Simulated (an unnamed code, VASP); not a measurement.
## BaTiO3: VASP beside the unnamed code

Contents of POSCAR:

```
BaTiO3
1.0
    2.9200969688      1.6859187710      2.2053699805
   -2.9200969688      1.6859187710      2.2053699805
    0.0000000000     -3.3718375419      2.2053699806
Ba Ti O
1 1 3
Direct
    0.0027851043      0.0027851043      0.0027851043
    0.5162478494      0.5162478494      0.5162478494
    0.4897536543      0.4897536543      0.9801597377
    0.4897536543      0.9801597377      0.4897536543
    0.9801597377      0.4897536543      0.4897536543
```

The input INCAR.step1:

```
SYSTEM = BaTiO3
ALGO = Normal
EDIFF = 1E-5
ENCUT = 1480
GGA = PE
GGA_COMPAT = .False.
ISMEAR = 0
LASPH = .True.
LCHARG = .False.
LREAL = .False.
LWAVE = .True.
NBANDS = 28
NELM = 120
PREC = Accurate
SIGMA = 0.05
```

File INCAR.step2:

```
SYSTEM = BaTiO3
ALGO = Normal
EDIFF = 1E-6
ENCUT = 1480
GGA_COMPAT = .False.
ISIF = 2
ISMEAR = 0
ISTART = 1
LASPH = .True.
LCHARG = .False.
LMIXTAU = .True.
LREAL = .False.
LWAVE = .False.
METAGGA = R2SCAN
NBANDS = 28
NELM = 120
PREC = Accurate
SIGMA = 0.05
```

The input KPOINTS:

```
k-points
0
Gamma
  6 6 6
  0 0 0
```

Input for the unnamed code:

```yaml
crystal:
  lattice:
    - [2.9200969688, 1.685918771, 2.2053699805]
    - [-2.9200969688, 1.685918771, 2.2053699805]
    - [0.0, -3.3718375419, 2.2053699806]
  atoms:
    - { symbol: Ba, position: [0.0027851043, 0.0027851043, 0.0027851043] }
    - { symbol: Ti, position: [0.5162478494, 0.5162478494, 0.5162478494] }
    - { symbol: O, position: [0.4897536543, 0.4897536543, 0.9801597377] }
    - { symbol: O, position: [0.4897536543, 0.9801597377, 0.4897536543] }
    - { symbol: O, position: [0.9801597377, 0.4897536543, 0.4897536543] }
basis:
  ecutwfc: 500
kpoints:
  mp_grid: { grid: [6, 6, 6] }
hamiltonian:
  xc: r2scan
scf:
  occupations: { method: gaussian, width: 0.05 }
output:
  forces: true
  stress: true
  eigenvalues: true
  write_density: true
  write_potential: true
  elf: true
  volumetric_format: npy
```

Alike in both runs: task single point; functional r2SCAN; k mesh 6 × 6 × 6; occupations gaussian, width 0.05 eV; no spin polarisation.

```csv
,VASP,unnamed code
version,VASP 6.6.1,unnamed code
potentials or method,"VASP PAW PBE potentials, release 64 (Ba_sv, Ti_sv, O_h)","scalar-relativistic, plane waves, PAW"
plane-wave cutoff (eV),1480,500
valence electrons in the cell,40,40
```

The unnamed code gave:

| Quantity | Value |
| --- | --- |
| gap on the k mesh at the Fermi level (eV) | 2.63 |
| least direct gap on the mesh (eV) | 2.99 |
| pressure (GPa) | -0.3 |
| traceless stress, the component that is largest in VASP (GPa) | 13.38 |
| rms of the force components (eV/Å) | 0.110 |

**Question.** What did VASP give for the same quantities?

**Answer.** gap on the k mesh at the Fermi level (eV): 2.62; least direct gap on the mesh (eV): 3.00; pressure (GPa): 1.6; traceless stress, the component that is largest in VASP (GPa): 13.67; rms of the force components (eV/Å): 0.118.

VASP's potentials were made for PBE, not for r2SCAN. Atom by atom the forces differ by 0.048 eV/Å (rms over components).

Spin-orbit coupling is off throughout.

Run times:

|  | VASP | unnamed code |
| --- | --- | --- |
| wall time | not given | 6.8 s |
| run on | 1 core | 1 thread |
| processor | Intel Xeon Platinum 8488C (Sapphire Rapids) | Intel Xeon 6975P-C (Granite Rapids) |
| launch command | `mpirun -np 1 vasp_std > vasp.out` | `dft run input.yaml --threads 1 --pin off --max-ram 2560MiB --backend cpu --events-out ev --progress --plain --runs-dir out` |

Each time is that of a single run on a host shared with other jobs, which can slow it. A run may also have computed things that aren't shown. The unnamed code was a development build.
